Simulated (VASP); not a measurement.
# WF2 (P4_2/mnm) in VASP: notebook, part 2 of 2

VASP 6.6.1. Earlier steps stand in the parts before.

### Step 5. Relaxation of cell and atoms, PBE

This run uses another cell than the first one, of 14.20 Å³/atom.

Input file INCAR:

```
ALGO = Normal
EDIFF = 1E-6
EDIFFG = -0.01
ENCUT = 600
GGA = PE
IBRION = 2
ISIF = 3
ISMEAR = 0
LASPH = T
LCHARG = F
LREAL = F
LWAVE = F
NELM = 100
NSW = 100
PREC = Accurate
SIGMA = 0.1
```

Input file KPOINTS:

```
k-points
0
Gamma
  6 6 14
```

Input file POSCAR:

```
WF2
1.0
    5.8926592486      0.0000000000      0.0000000000
    0.0000000000      5.8926592486      0.0000000000
    0.0000000000      0.0000000000      2.4531992918
W F
2 4
Direct
    0.0000000000      0.0000000000      0.0000000000
    0.5000000000      0.5000000000      0.5000000000
    0.2457756132      0.2457756132      0.0000000000
    0.7542243868      0.7542243868      0.0000000000
    0.7457756132      0.2542243868      0.5000000000
    0.2542243868      0.7457756132      0.5000000000
```

Potentials or basis: VASP PAW PBE potentials, release 64 (W_sv, F).

Command:

```console
cat potpaw_PBE.64/W_sv/POTCAR potpaw_PBE.64/F/POTCAR > POTCAR
mpirun -np 1 vasp_std > vasp.out
```

OUTCAR:

```text
EDIFF = 1E-6
   EDIFFG = -0.01
   ENCUT = 600
   GGA = PE
   IBRION = 2
   ISIF = 3
   ISMEAR = 0
   LASPH = T
   LREAL = F
   NELM = 100
   NSW = 100
   PREC = Accurate

 ion  position               nearest neighbor table
   1  0.000  0.000  0.000-   3 2.05   4 2.05   5 2.45   6 2.45   5 2.45   6 2.45
   2  0.500  0.500  0.500-   5 2.05   6 2.05   3 2.45   4 2.45   3 2.45   4 2.45
   3  0.246  0.246  0.000-   1 2.05   2 2.45   2 2.45
   4  0.754  0.754  0.000-   1 2.05   2 2.45   2 2.45
   5  0.746  0.254  0.500-   2 2.05   1 2.45   1 2.45
   6  0.254  0.746  0.500-   2 2.05   1 2.45   1 2.45

  LATTYP: Found a simple tetragonal cell.
 ALAT       =     5.8926592486
 C/A-ratio  =     0.4163144666

  Lattice vectors:

 A1 = (   5.8926592486,   0.0000000000,   0.0000000000)
[... 434 lines left out ...]
  ---------------------------------------------------
  free energy    TOTEN  =       -38.44811912 eV

  energy without entropy =      -38.42405027  energy(sigma->0) =      -38.43608469

 E-fermi :   5.2898     XC(G=0): -10.2114

 val. band max:        5.2887388250   @ k =   0.3333   0.1667   0.0714
 cond. band min:       5.2998928910   @ k =   0.1667   0.1667   0.2857
 fundamental gap:      0.0111540660
 Fermi energy:         5.2897822625

 k-point     1 :       0.0000    0.0000    0.0000
  band No.  band energies     occupation
      1     -69.9090      2.00000
      2     -69.9087      2.00000
      3     -34.3877      2.00000
      4     -34.3877      2.00000
      5     -34.3351      2.00000
      6     -34.3351      2.00000
[... 853 lines left out ...]
     32       6.5349      0.00000
     33       6.7291      0.00000

 [... further k-points ...]

------------------------ aborting loop because EDIFF is reached ----------------------------------------

  FORCE on cell =-STRESS in cart. coord.  units (eV):
  Direction    XX          YY          ZZ          XY          YZ          ZX
  --------------------------------------------------------------------------------------
  -------------------------------------------------------------------------------------
  Total       -0.0096936     -0.0096936      0.0066125     -0.0000000      0.0000000      0.0000000
  in kB       -0.1811990     -0.1811990      0.1236052     -0.0000000      0.0000000      0.0000000
  external PRESSURE =      -0.0795976 kB  Pullay stress =       0.0000000 kB
[... 21 lines left out ...]
  FREE ENERGIE OF THE ION-ELECTRON SYSTEM (eV)
  ---------------------------------------------------
  free  energy   TOTEN  =       -38.4481191171 eV

  energy  without entropy=      -38.4240502657  energy(sigma->0) =      -38.43608469

 reached required accuracy - stopping structural energy minimisation
```

Wall time 10 min (1 thread of Intel Xeon 8481C, shared host); peak memory 0.37 GiB.

What came out:

```
Free energy                           : -38.4481 eV
Relaxed volume                        : 14.29 Å³/atom
Relaxed cell                          : a = 5.876 Å, b = 5.876 Å, c = 2.482 Å, α = 90.00°, β = 90.00°, γ = 90.00°
Space group after relaxing (to 0.1 Å) : P4_2/mnm (No. 136)
Energy gained by relaxing             : 2.6 meV/atom
Ionic steps                           : 7
Pressure after relaxing               : 0.0 GPa
Band gap on the k mesh                : zero (bands 28 and 29 overlap by 0.54 eV)
```

The path:
```
step  energy change (eV)  largest force (eV/Å)  pressure (GPa)  volume (Å³)
   1              0.0000                0.1281            1.59        85.18
   2             -0.0094                0.0281           -1.41        86.92
   3             -0.0133                0.0604           -0.39        86.29
   4             -0.0147                0.0686           -0.01        85.96
   5             -0.0148                0.0733            0.19        85.79
   6             -0.0157                0.0270            0.06        85.74
   7             -0.0158                0.0006           -0.01        85.71
```

Final structure:
```
W F
1.0
     5.87602    0.00000    0.00000
     0.00000    5.87602    0.00000
     0.00000    0.00000    2.48242
W F
2 4
Direct
  0.00000 0.00000 0.00000
  0.50000 0.50000 0.50000
  0.24763 0.24763 0.00000
  0.75237 0.75237 0.00000
  0.74763 0.25237 0.50000
  0.25237 0.74763 0.50000
```

Caveat: spin-orbit coupling is left out, which moves the levels of the heavy elements.

### Step 6. Overview

| task | spin | fixed moment (μB) | cell | k mesh | cutoff (eV) | gap on the mesh (eV) | pressure (GPa) | moment (μB) | largest force (eV/Å) |
| --- | --- | --- | --- | --- | --- | --- | --- | --- | --- |
| single point | collinear | 1.0 | a = 5.879, b = 5.879, c = 2.477 Å, 6 atoms, atomic positions A | 6 × 6 × 14 | 520 | - | 1.3 | 1.00 | 0.15 |
| single point | off | - | a = 5.879, b = 5.879, c = 2.477 Å, 6 atoms, atomic positions A | 6 × 6 × 14 | 520 | none | 0.7 | - | 0.11 |
| single point | collinear | - | a = 5.893, b = 5.893, c = 2.453 Å, 6 atoms, atomic positions B | 4 × 4 × 6 | 520 | none | 1.1 | 0.48 | 0.10 |
| relaxation of cell and atoms | off | - | relaxed from a = 5.893, b = 5.893, c = 2.453 Å, 6 atoms, atomic positions B | 6 × 6 × 14 | 600 | none | 0.0 | - | - |

Alike in all rows: level PBE; potentials or basis VASP PAW PBE potentials, release 64 (W_sv, F); smearing gaussian 0.1 eV.

Caveats: some runs use coarse meshes; spin-orbit coupling is left out, which moves the levels of the heavy elements; the total moment is fixed, so each spin has its own Fermi level and the state may be an excited one (at least some runs); a moment this small can come from the mesh or the smearing (at least some runs).

Absolute energies hang on the potentials; compare differences alone.

The gap in the log of VASP goes by the Fermi energy; the results here count the filled bands.